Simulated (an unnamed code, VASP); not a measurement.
# In3B2H3 in VASP and in the unnamed code

File INCAR:

```
SYSTEM = In3B2H3
  PREC = Accurate
  ENCUT = 500
  EDIFF = 1E-7
  ISMEAR = 0
  SIGMA = 0.15
  LREAL = .FALSE.
  LASPH = .TRUE.
  NELM = 120
  ALGO = Normal
  ISIF = 3
  LWAVE = .FALSE.
  LCHARG = .FALSE.
  GGA = PE
  IBRION = 2
  NSW = 36
  EDIFFG = -0.08
  GGA_COMPAT = .FALSE.
  NELMIN = 4
```

The input KPOINTS:

```
regular mesh
0
G
  3 3 3
  0 0 0
```

POSCAR

```
In3B2H3
1.0
    4.9644098200      0.0000000000      0.0000000000
    0.0000000000      4.9644098200      0.0000000000
    0.0000000000      0.0000000000      4.9644098200
In B H
3 2 3
Direct
    0.5000000000      0.0000000000      0.0000000000
    0.0000000000      0.5000000000      0.0000000000
    0.0000000000      0.0000000000      0.5000000000
    0.0000000000      0.0000000000      0.0000000000
    0.5000000000      0.5000000000      0.5000000000
    0.0000000000      0.5000000000      0.5000000000
    0.5000000000      0.0000000000      0.5000000000
    0.5000000000      0.5000000000      0.0000000000
```

Input for the unnamed code:

```yaml
crystal:
  lattice:
    - [4.96440982, 0.0, 0.0]
    - [0.0, 4.96440982, 0.0]
    - [0.0, 0.0, 4.96440982]
  atoms:
    - { symbol: In, position: [0.5, 0.0, 0.0] }
    - { symbol: In, position: [0.0, 0.5, 0.0] }
    - { symbol: In, position: [0.0, 0.0, 0.5] }
    - { symbol: B, position: [0.0, 0.0, 0.0] }
    - { symbol: B, position: [0.5, 0.5, 0.5] }
    - { symbol: H, position: [0.0, 0.5, 0.5] }
    - { symbol: H, position: [0.5, 0.0, 0.5] }
    - { symbol: H, position: [0.5, 0.5, 0.0] }
basis:
  ecutwfc: 420
kpoints:
  mp_grid: { grid: [3, 3, 3] }
hamiltonian:
  xc: pbe
scf:
  occupations: { method: gaussian, width: 0.15 }
  lower_state_search: "off"
output:
  forces: true
  stress: true
  eigenvalues: true
relax:
  adjacent_minimum: "off"
  f_tol: 0.08
  max_steps: 16
  cell: { stress_tol: 0.8 }
```

Alike in both runs: task relaxation of cell and atoms; functional PBE; k mesh 3 × 3 × 3; occupations gaussian, width 0.15 eV; no spin polarisation.

|  | VASP | unnamed code |
| --- | --- | --- |
| version | VASP 6.6.1 | unnamed code |
| potentials or method | VASP PAW PBE potentials, release 64 (In_d, B, H) | scalar-relativistic, plane waves, PAW |
| plane-wave cutoff (eV) | 500 | 420 |
| valence electrons in the cell | 48 | 48 |

```tsv
	VASP	unnamed code	unnamed code less VASP
gap on the k mesh at the Fermi level, each at its own relaxed structure (eV)	none	none	-
relaxed volume (Å³/atom)	13.65	13.72	+0.073
relaxed length of the cell vector where the two differ most in proportion (Å)	4.779	4.788	+0.0085
```

A gap of «none» marks a metal or a gap that the smearing closes.

The k mesh is coarse, so the values compare programs but aren't converged.

Cost of the runs:

- unnamed code: 8.7 s of wall time on 1 thread of an Intel Xeon at 2.7 GHz, started by `dft run input.yaml --threads 1 --pin off --max-ram 2560MiB --backend cpu --events-out ev --progress --plain --runs-dir out`.

Each time is that of a single run on a shared host, so it is rough. The unnamed code's time covers its whole relaxation, of 4 steps. The unnamed code was a development build.
